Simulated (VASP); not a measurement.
# MgS (Imm2) in VASP: single point with PBEsol

Aim: the single point of MgS with PBEsol.

All numbers are computed with VASP 6.6.1; they aren't measurements. Logs are shortened: lines on timing, memory, paths and dates and some standing lists are left out, and cuts for length are marked.

### Step 1. The cell of the first run

The structure is orthorhombic, space group Imm2 (No. 44). Conventional cell: a = 3.841 Å, b = 4.199 Å, c = 5.939 Å, α = 90.00°, β = 90.00°, γ = 90.00°. Mg (site symmetry mm2) has 4 S at 2.43 to 2.57 Å within 3.2 Å. Within 3.2 Å of S (site symmetry mm2) lie 4 Mg at 2.43 to 2.57 Å.

### Step 2. Single point, PBEsol

File INCAR:

```
SYSTEM = MgS
  PREC = Accurate
  ENCUT = 600
  EDIFF = 1E-6
  ISMEAR = 0
  SIGMA = 0.1
  LREAL = .FALSE.
  LASPH = .TRUE.
  NELM = 120
  ALGO = Normal
  ISIF = 2
  LWAVE = .FALSE.
  LCHARG = .FALSE.
  GGA = PS
  NBANDS = 16
  GGA_COMPAT = .FALSE.
```

File KPOINTS:

```
regular mesh
0
G
  4 4 6
  0 0 0
```

File POSCAR:

```
MgS
1.0
    4.1992488108      0.0000000000      0.0000000000
    0.0000000000      5.9386345926      0.0000000000
    0.0000000000      0.0000000000      3.8409348061
Mg S
2 2
Direct
    0.0000000000      0.0000000000      0.0000000000
    0.5000000000      0.5000000000      0.4999970000
    0.5000000000      0.2500000000      0.0000000000
    0.0000000000      0.7500000000      0.4999970000
```

Potentials or basis: VASP PAW PBE potentials, release 64 (Mg, S).

Command:

```console
> cat potpaw_PBE.64/Mg/POTCAR potpaw_PBE.64/S/POTCAR > POTCAR
> mpirun -np 1 vasp_std > vasp.out
```

OUTCAR:

```text
SYSTEM = MgS
   PREC = Accurate
   ENCUT = 600
   EDIFF = 1E-6
   ISMEAR = 0
   LREAL = .FALSE.
   LASPH = .TRUE.
   NELM = 120
   ISIF = 2
   GGA = PS

 ion  position               nearest neighbor table
   1  0.000  0.000  0.000-   4 2.43   4 2.43   3 2.57   3 2.57
   2  0.500  0.500  0.500-   3 2.43   3 2.43   4 2.57   4 2.57
   3  0.500  0.250  0.000-   2 2.43   2 2.43   1 2.57   1 2.57
   4  0.000  0.750  0.500-   1 2.43   1 2.43   2 2.57   2 2.57

  LATTYP: Found a simple orthorhombic cell.
 ALAT       =     3.8409348061
 B/A-ratio  =     1.0932882287
 C/A-ratio  =     1.5461430335

  Lattice vectors:

 A1 = (   0.0000000000,   0.0000000000,   3.8409348061)
 A2 = (   4.1992488108,   0.0000000000,   0.0000000000)
 A3 = (   0.0000000000,   5.9386345926,   0.0000000000)

Analysis of symmetry for initial positions (statically):
=====================================================================
 Subroutine PRICEL returns following result:

  LATTYP: Found a body centered orthorhombic cell.
 ALAT       =     3.8409348061
 B/A-ratio  =     1.0932882287
 C/A-ratio  =     1.5461430335

  Lattice vectors:

 A1 = (  -2.0996244054,  -2.9693172963,  -1.9204558802)
 A2 = (   2.0996244054,  -2.9693172963,   1.9204558802)
 A3 = (  -2.0996244054,   2.9693172963,   1.9204789259)

   2 primitive cells build up your supercell.

 Routine SETGRP: Setting up the symmetry group for a
 simple orthorhombic supercell.

 Subroutine GETGRP returns: Found  4 space group operations
 (whereof  4 operations were pure point group operations)
 out of a pool of  8 trial point group operations.

The static configuration has the point symmetry C_2v.

Analysis of symmetry for dynamics (positions and initial velocities):
=====================================================================
 Subroutine PRICEL returns following result:

  LATTYP: Found a body centered orthorhombic cell.
 ALAT       =     3.8409348061
 B/A-ratio  =     1.0932882287
 C/A-ratio  =     1.5461430335

  Lattice vectors:

 A1 = (  -2.0996244054,  -2.9693172963,  -1.9204558802)
 A2 = (   2.0996244054,  -2.9693172963,   1.9204558802)
 A3 = (  -2.0996244054,   2.9693172963,   1.9204789259)

   2 primitive cells build up your supercell.

 Routine SETGRP: Setting up the symmetry group for a
 simple orthorhombic supercell.

 Subroutine GETGRP returns: Found  4 space group operations
 (whereof  4 operations were pure point group operations)
 out of a pool of  8 trial point group operations.

The dynamic configuration has the point symmetry C_2v.

 Subroutine INISYM returns: Found  4 space group operations
 (whereof  4 operations are pure point group operations),
 and found     2 'primitive' translations

----------------------------------------------------------------------------------------

                                     Primitive cell

  volume of cell :      47.8922

  direct lattice vectors                    reciprocal lattice vectors
    -2.099624405 -2.969317296 -1.920455880    -0.238137830 -0.168388875  0.000000000
     2.099624405 -2.969317296  1.920455880     0.000001429 -0.168388875  0.260353286
    -2.099624405  2.969317296  1.920478926    -0.238136401  0.000000000  0.260353286

  length of vectors
     4.112592690  4.112592690  4.112603452     0.291658087  0.310062328  0.352835343

  position of ions in fractional coordinates (direct lattice)
     0.000000000  0.000000000  0.000000000
     0.250000000  0.749997000  0.499997000

  ion indices of the primitive-cell ions
   primitive index   ion index
                 1           1
                 2           4

----------------------------------------------------------------------------------------

 KPOINTS: regular mesh

Automatic generation of k-mesh.
 Grid dimensions read from file:
 generate k-points for:    4    4    6

 Generating k-lattice:

  Cartesian coordinates                     Fractional coordinates (reciprocal lattice)
     0.059534458  0.000000000  0.000000000     0.250000000  0.000000000  0.000000000
     0.000000000  0.042097219  0.000000000     0.000000000  0.250000000  0.000000000
     0.000000000  0.000000000  0.043392214     0.000000000  0.000000000  0.166666667

  Length of vectors
     0.059534458  0.042097219  0.043392214

  Shift w.r.t. Gamma in fractional coordinates (k-lattice)
     0.000000000  0.000000000  0.000000000

 Subroutine IBZKPT returns following result:
 ===========================================

 Found     36 irreducible k-points:

 Following reciprocal coordinates:
            Coordinates               Weight
  0.000000  0.000000  0.000000      1.000000
  0.250000  0.000000  0.000000      2.000000
  0.500000  0.000000  0.000000      1.000000
  0.000000  0.250000  0.000000      2.000000
  0.250000  0.250000  0.000000      4.000000
  0.500000  0.250000  0.000000      2.000000
[... 16 lines left out ...]
  0.250000  0.250000  0.333333      8.000000
  0.500000  0.250000  0.333333      4.000000
 [... further k-points ...]
   k-points           NKPTS =     36   k-points in BZ     NKDIM =     36   number of bands    NBANDS=     16
   number of dos      NEDOS =    301   number of ions     NIONS =      4
   total plane-waves  NPLWV =  55296
   dimension x,y,z NGX =    36 NGY =   48 NGZ =   32
   dimension x,y,z NGXF=    72 NGYF=   96 NGZF=   64
   ions per type =               2   2
   NGX,Y,Z   is equivalent  to a cutoff of  14.25, 13.44, 13.85 a.u.
   NGXF,Y,Z  is equivalent  to a cutoff of  28.50, 26.87, 27.70 a.u.
 SYSTEM =  MgS
   PREC   = accura    normal or accurate (medium, high low for compatibility)
   ISTART =      0    job   : 0-new  1-cont  2-samecut
   ICHARG =      2    charge: 1-file 2-atom 10-const
   ISPIN  =      1    spin polarized calculation?
   LNONCOLLINEAR =      F non collinear calculations
   LSORBIT =      F    spin-orbit coupling
   LASPH  =      T    aspherical Exc in radial PAW
   ENCUT  =  600.0 eV  44.10 Ry    6.64 a.u.   8.39 11.86  7.67*2*pi/ulx,y,z
   NELM   =    120;   NELMIN=  2; NELMDL= -5     # of ELM steps
   EDIFF  = 0.1E-05   stopping-criterion for ELM
   LREAL  =      F    real-space projection
   EDIFFG = 0.1E-04   stopping-criterion for IOM
   NSW    =      0    number of steps for IOM
   IBRION =     -1    ionic relax: 0-MD 1-quasi-New 2-CG
   NFREE  =      0    steps in history (QN), initial steepest desc. (CG)
   ISIF   =      2    stress and relaxation
   ISYM   =      2    0-nonsym 1-usesym 2-fastsym
   POTIM  = 0.5000    time-step for ionic-motion
   TEBEG  =    0.0;   TEEND  =   0.0 temperature during run
   PSTRESS=    0.0 pullay stress
   NELECT =      16.0000    total number of electrons
   NUPDOWN=      -1.0000    fix difference up-down
   EMIN   =  10.00;   EMAX   =-10.00  energy-range for DOS
   EFERMI =   0.00;   METHOD = LEGACY
   ISMEAR =     0;   SIGMA  =   0.10  broadening in eV -4-tet -1-fermi 0-gaus
   EFERMI_NEDOS =   21; number of points for ismear=-14 and -15
   IALGO  =     38    algorithm
   IMIX   =      4    mixing-type and parameters
     AMIX     =   0.40;   BMIX     =  1.00
     AMIX_MAG =   1.60;   BMIX_MAG =  1.00
  volume/ion in A,a.u.               =      23.95       161.60
  Fermi-wavevector in a.u.,A,eV,Ry     =   0.901605  1.703787 11.060068  0.812892
  Thomas-Fermi vector in A             =   2.024707
   LORBIT       =      0    0 simple, 1 ext, 2 COOP (PROOUT), +10 PAW based schemes
   GGA     = PS    functional components
   LHFCALC =     F    Hartree Fock is set to
   AEXX    =    0.0000 exact exchange contribution
   IVDW    =     0    specifies the selected vdW correction
   LEPSILON=     F    determine dielectric tensor
   LRPA    =     F    only Hartree local field effects (RPA)
 non-spin polarized calculation
 Gauss-broadening in eV      SIGMA  =   0.10
  energy-cutoff  :      600.00
  volume of cell :       95.78
 maximum number of plane-waves:      3228
 NGX is ok and might be reduce to    36

 number of electron      16.0000001 magnetization

 Free energy of the ion-electron system (eV)
  ---------------------------------------------------
  ext. energy  EPLUGINS =         0.00000000
  ---------------------------------------------------
  free energy    TOTEN  =       -17.66102815 eV

  energy without entropy =      -17.66102815  energy(sigma->0) =      -17.66102815

 E-fermi :   1.3867     XC(G=0):  -8.3683

 val. band max:        0.9022871880   @ k =   0.0000   0.0000   0.0000
 cond. band min:       3.6504918624   @ k =   0.0000   0.0000   0.0000
 fundamental gap:      2.7482046744
 Fermi energy:         1.3867207122

 k-point     1 :       0.0000    0.0000    0.0000
  band No.  band energies     occupation
      1     -10.4194      2.00000
      2      -9.6576      2.00000
      3      -2.1566      2.00000
      4      -0.4385      2.00000
      5       0.1422      2.00000
      6       0.5773      2.00000
[... 8 lines left out ...]
     15      10.8415      0.00000
     16      10.9619      0.00000

 k-point     2 :       0.2500    0.0000    0.0000
  band No.  band energies     occupation
      1     -10.2418      2.00000
      2      -9.6840      2.00000
      3      -1.8546      2.00000
      4      -1.1433      2.00000
      5      -0.6187      2.00000
      6       0.1610      2.00000
[... 8 lines left out ...]
     15       9.5668      0.00000
     16      10.6665      0.00000

 k-point     3 :       0.5000    0.0000    0.0000
  band No.  band energies     occupation
      1      -9.8849      2.00000
      2      -9.8849      2.00000
      3      -1.6369      2.00000
      4      -1.6369      2.00000
      5      -0.8103      2.00000
      6      -0.8103      2.00000
[... 8 lines left out ...]
     15       9.8657      0.00000
     16       9.8657      0.00000

 k-point     4 :       0.0000    0.2500    0.0000
  band No.  band energies     occupation
      1     -10.3202      2.00000
      2      -9.7838      2.00000
      3      -1.8765      2.00000
      4      -0.3138      2.00000
      5      -0.0866      2.00000
      6       0.2399      2.00000
[... 8 lines left out ...]
     15       9.4826      0.00000
     16       9.7309      0.00000

 k-point     5 :       0.2500    0.2500    0.0000
  band No.  band energies     occupation
      1     -10.1645      2.00000
      2      -9.7702      2.00000
      3      -1.9673      2.00000
      4      -1.1843      2.00000
      5      -0.6404      2.00000
      6       0.3809      2.00000
[... 8 lines left out ...]
     15       9.3125      0.00000
     16      10.3240      0.00000

 k-point     6 :       0.5000    0.2500    0.0000
  band No.  band energies     occupation
      1      -9.8787      2.00000
      2      -9.8787      2.00000
      3      -2.0895      2.00000
      4      -2.0895      2.00000
      5      -0.1674      2.00000
      6      -0.1674      2.00000
[... 8 lines left out ...]
     15       9.2534      0.00000
     16       9.2534      0.00000
[... 267 lines left out ...]
 k-point    21 :       0.5000    0.0000    0.3333
  band No.  band energies     occupation
      1      -9.6517      2.00000
      2      -9.6517      2.00000
      3      -1.7413      2.00000
      4      -1.7413      2.00000
      5      -0.4786      2.00000
      6      -0.4786      2.00000
[... 8 lines left out ...]
     15      11.3137      0.00000
     16      11.3138      0.00000

 k-point    22 :       0.0000    0.2500    0.3333
  band No.  band energies     occupation
      1      -9.9608      2.00000
      2      -9.6656      2.00000
      3      -1.9533      2.00000
      4      -1.5290      2.00000
      5      -0.6232      2.00000
      6       0.0744      2.00000
[... 8 lines left out ...]
     15       8.9430      0.00000
     16       9.3613      0.00000

 k-point    23 :       0.2500    0.2500    0.3333
  band No.  band energies     occupation
      1      -9.8406      2.00000
      2      -9.6246      2.00000
      3      -1.6891      2.00000
      4      -1.5278      2.00000
      5      -1.0478      2.00000
      6      -0.2144      2.00000
[... 8 lines left out ...]
     15       9.5760      0.00000
     16       9.8889      0.00000

 k-point    24 :       0.5000    0.2500    0.3333
  band No.  band energies     occupation
      1      -9.6480      2.00000
      2      -9.6480      2.00000
      3      -1.7116      2.00000
      4      -1.7116      2.00000
      5      -0.8235      2.00000
      6      -0.8235      2.00000
[... 8 lines left out ...]
     15      10.7385      0.00000
     16      10.7386      0.00000

 [... further k-points ...]

------------------------ aborting loop because EDIFF is reached ----------------------------------------

  FORCE on cell =-STRESS in cart. coord.  units (eV):
  Direction    XX          YY          ZZ          XY          YZ          ZX
  --------------------------------------------------------------------------------------
  -------------------------------------------------------------------------------------
  Total       -3.7068123     -2.1646866      0.9145319      0.0000000      0.0000000      0.0000000
  in kB      -62.0034743    -36.2084938     15.2972825      0.0000000      0.0000000      0.0000000
  external PRESSURE =     -27.6382285 kB  Pullay stress =       0.0000000 kB

 VOLUME and BASIS-vectors are now :
 -----------------------------------------------------------------------------
  energy-cutoff  :      600.00
  volume of cell :       95.78
      direct lattice vectors                 reciprocal lattice vectors
     4.199248811  0.000000000  0.000000000     0.238137830  0.000000000  0.000000000
     0.000000000  5.938634593  0.000000000     0.000000000  0.168388875  0.000000000
     0.000000000  0.000000000  3.840934806     0.000000000  0.000000000  0.260353286

 POSITION                                       TOTAL-FORCE (eV/Angst)
 -----------------------------------------------------------------------------------
      0.00000      0.00000      0.00000         0.000000      0.393530     -0.000000
      2.09962      2.96932      1.92046         0.000000      0.393530     -0.000000
      2.09962      1.48466      0.00000        -0.000000     -0.393530     -0.000000
      0.00000      4.45398      1.92046        -0.000000     -0.393530      0.000000
 -----------------------------------------------------------------------------------
    total drift:                                0.000000      0.000491      0.006416

  FREE ENERGIE OF THE ION-ELECTRON SYSTEM (eV)
  ---------------------------------------------------
  free  energy   TOTEN  =       -17.6610281495 eV

  energy  without entropy=      -17.6610281495  energy(sigma->0) =      -17.66102815
```

Wall time 68 s (1 thread of Intel Xeon 8481C, shared host); peak memory 0.25 GiB.

What came out:

* Free energy: -17.6610 eV
* Pressure: -2.8 GPa
* Largest force: 0.394 eV/Å
* Band gap on the k mesh: 2.75 eV

Forces in eV/Å, atoms in the order of the input:
```
Mg   0.000  0.394  0.000
Mg   0.000  0.394  0.000
S    0.000 -0.394  0.000
S    0.000 -0.394  0.000
```

Levels at points of the mesh, in eV from the valence-band top:
| k point | band 6 | band 7 | band 8 | band 9 | band 10 | band 11 |
| --- | --- | --- | --- | --- | --- | --- |
| (0.00, 0.00, 0.00) | -0.32 | -0.32 | 0.00 | 2.75 | 3.50 | 5.60 |
| (0.50, 0.00, 0.00) | -1.71 | -0.26 | -0.26 | 6.27 | 6.27 | 6.34 |
| (0.00, 0.50, 0.00) | -0.89 | -0.41 | -0.41 | 4.49 | 4.49 | 6.31 |
| (0.50, 0.50, 0.00) | -0.59 | -0.25 | -0.25 | 4.66 | 4.66 | 7.04 |
| (0.00, 0.00, 0.50) | -1.56 | -0.56 | -0.56 | 5.77 | 5.77 | 6.18 |
| (0.50, 0.00, 0.50) | -1.26 | -1.26 | -1.26 | 3.51 | 3.51 | 5.16 |
| (0.00, 0.50, 0.50) | -0.71 | -0.54 | -0.54 | 4.43 | 4.43 | 6.96 |
| (0.50, 0.50, 0.50) | -1.89 | -1.48 | -1.48 | 4.96 | 4.96 | 7.15 |

Caveat: the stress differs along the axes, from -6 to 2 GPa; the PAW data sets were made with another functional, which shifts forces and pressure a little.
